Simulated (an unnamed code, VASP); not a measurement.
# TiSi2 in VASP and in the unnamed code

```
CELL_PARAMETERS angstrom
1.76511 -6.75928 0.00000
1.76511 6.75928 0.00000
0.00000 0.00000 3.56517
ATOMIC_POSITIONS crystal
Ti 0.89688 0.10312 0.75000
Ti 0.10312 0.89688 0.25000
Si 0.55825 0.44175 0.75000
Si 0.44175 0.55825 0.25000
Si 0.24969 0.75031 0.75000
Si 0.75031 0.24969 0.25000
```

Alike in both runs: task single point; functional r2SCAN; k mesh 6 × 6 × 6; occupations gaussian, width 0.1 eV; no spin polarisation.

|  | VASP | unnamed code |
| --- | --- | --- |
| version | VASP 6.6.1 | unnamed code |
| potentials or method | VASP PAW PBE potentials, release 64 (Ti_sv, Si) | scalar-relativistic, plane waves, PAW |
| plane-wave cutoff (eV) | 520 | 500 |
| valence electrons in the cell | 40 | 40 |

```tsv
	VASP	unnamed code	unnamed code less VASP
gap on the k mesh at the Fermi level (eV)	none	none	-
pressure (GPa)	0.2	-0.1	-0.28
traceless stress, the component that is largest in VASP (GPa)	-0.27	-0.17	+0.099
rms of the force components (eV/Å)	0.018	0.023	+0.0048
```

VASP's potentials were made for PBE, not for r2SCAN. Atom by atom the forces differ by 0.005 eV/Å (rms over components). A gap of «none» marks a metal or a gap that the smearing closes. With one functional, cell and mesh, what is left measures potentials, basis and numerics.

Cost of the runs:

- unnamed code: 19 s of wall time on 1 thread of an Arm Neoverse V2, started by `dft run input.yaml --threads 1 --pin off --max-ram 3072MiB --backend cpu --events-out ev --progress --plain --runs-dir out`.

Each run was timed once on a shared host, so it is rough. A time includes anything else that the run computed. The unnamed code was a development build.
